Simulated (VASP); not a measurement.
Set up this calculation in VASP 6.6.1, as the native input.

```yaml
Task: single point
Functional: PBE
Dispersion: D3(BJ)
Potentials_or_basis: VASP PAW PBE potentials, release 64 (B, N)
Cutoff: 600 eV
k_mesh: 8 × 8 × 5
Occupations: gaussian, width 0.01 eV
Spin: no spin polarisation
Dipole_correction: no
Further_INCAR_settings: ALGO = Normal; EDIFF = 1e-06; NBANDS = 16
```

The structure of BN lies in POSCAR:

```
BN
1.0
    2.5143789402      0.0000000000      0.0000000000
   -1.2571894701      2.1775160370      0.0000000000
    0.0000000000      0.0000000000      4.1593415166
B N
2 2
Direct
    0.6666666667      0.3333333333      0.0003609916
    0.3333333333      0.6666666667      0.5003609916
    0.6666666667      0.3333333333      0.3746390084
    0.3333333333      0.6666666667      0.8746390084
```

One way to write it, as run:

INCAR

```
SYSTEM = BN
PREC = Accurate
ENCUT = 600
EDIFF = 1E-6
ISMEAR = 0
SIGMA = 0.01
LREAL = .FALSE.
LASPH = .TRUE.
NELM = 120
ALGO = Normal
ISIF = 2
LWAVE = .FALSE.
LCHARG = .FALSE.
GGA = PE
IVDW = 12
NBANDS = 16
GGA_COMPAT = .FALSE.
```

KPOINTS

```
regular mesh
0
G
  8 8 5
  0 0 0
```

Potentials or basis: VASP PAW PBE potentials, release 64 (B, N).

Launch:

```sh
$ cat potpaw_PBE.64/B/POTCAR potpaw_PBE.64/N/POTCAR > POTCAR
$ mpirun -np 1 vasp_std > vasp.out
```

It gave:

```
Pressure                   : 13.1 GPa
Band gap on the k mesh     : 5.44 eV (least direct gap 8.46 eV)
Dispersion energy per atom : -0.217 eV
```

Caveat: the cell stands under pressure.

It took 9.8 s on 1 thread of Intel Xeon 8481C (shared host), peak memory 0.15 GiB.
